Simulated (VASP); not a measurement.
Here is a VASP 6.6.1 calculation.

File INCAR:

```
SYSTEM = K3Ge
PREC     = Accurate       ! precision mode
ENCUT    = 500            ! plane-wave cutoff, eV
EDIFF    = 1E-6           ! SCF threshold, eV
ISMEAR   = 1              ! smearing method
SIGMA    = 0.1            ! smearing width, eV
LREAL    = .False.        ! projectors in reciprocal space
LASPH    = .True.         ! aspherical terms in the spheres
NELM     = 120            ! most SCF steps
ALGO     = Normal         ! electronic algorithm
ISIF     = 2              ! what is computed and relaxed
LWAVE    = .False.        ! write WAVECAR
LCHARG   = .False.        ! write CHGCAR
GGA      = PE             ! functional
NBANDS   = 28             ! bands
GGA_COMPAT= .False.
```

Contents of KPOINTS:

```
regular mesh
0
Gamma
  4 4 4
  0 0 0
```

File POSCAR:

```
K3Ge
1.0
    0.0000000000      4.3110110000      4.3110110000
    4.3110110000      0.0000000000      4.3110110000
    4.3110110000      4.3110110000      0.0000000000
K Ge
3 1
Direct
    0.2500000000      0.2500000000      0.2500000000
    0.7500000000      0.7500000000      0.7500000000
    0.5000000000      0.5000000000      0.5000000000
    0.0000000000      0.0000000000      0.0000000000
```

Potentials or basis: VASP PAW PBE potentials, release 64 (K_sv, Ge_d).

Launch:

```bash
$ cat potpaw_PBE.64/K_sv/POTCAR potpaw_PBE.64/Ge_d/POTCAR > POTCAR
$ mpirun -np 1 vasp_std > vasp.out
```

(1) What does it give for the pressure?

(2) Predict the band gap on the k mesh.

Results:

(1) 0.0 GPa.

(2) zero (an odd number of electrons rules out a gap without spin polarisation).

The PBE single point behind this (4 atoms in its input) took 96 s of wall time on one MPI rank of Intel Xeon 8481C. The host was shared with other jobs, which can slow a run.
